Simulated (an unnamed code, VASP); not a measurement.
One calculation of Ga3H, two programs

```
Ga H
1.0
     0.00000    3.04163    3.04163
     3.04163    0.00000    3.04163
     3.04163    3.04163    0.00000
Ga H
3 1
Direct
  0.00000 0.00000 0.00000
  0.25000 0.25000 0.25000
  0.75000 0.75000 0.75000
  0.50000 0.50000 0.50000
```

Alike in both runs: task single point; functional PBE; k mesh 6 × 6 × 6; occupations gaussian, width 0.1 eV; no spin polarisation.

|  | VASP | unnamed code |
| --- | --- | --- |
| version | VASP 6.6.1 | unnamed code |
| potentials or method | VASP PAW PBE potentials, release 64 (Ga_d, H) | scalar-relativistic, plane waves, PAW |
| plane-wave cutoff (eV) | 520 | 420 |
| valence electrons in the cell | 40 | 40 |

The unnamed code gave:

- gap on the k mesh at the Fermi level (eV): none
- pressure (GPa): 6.4

Q: Estimate VASP's values.

A: gap on the k mesh at the Fermi level (eV): none; pressure (GPa): 6.5.

A gap of «none» marks a metal or a gap that the smearing closes. With one functional, cell and mesh, what is left measures potentials, basis and numerics.

How long it took:

|  | VASP | unnamed code |
| --- | --- | --- |
| wall time | not given | 2.4 s |
| run on | 1 core | 1 thread |
| processor | Intel Xeon 8259CL | Arm Neoverse N1 |
| launch command | `mpirun -np 1 vasp_std > vasp.out` | `dft run input.yaml --threads 1 --pin off --max-ram 2560MiB --backend cpu --events-out ev --progress --plain --runs-dir out` |

Each time is that of a single run on a host shared with other jobs, which can slow it. A run may also have computed things that aren't shown. The unnamed code was a development build. These times show the scale of the cost.
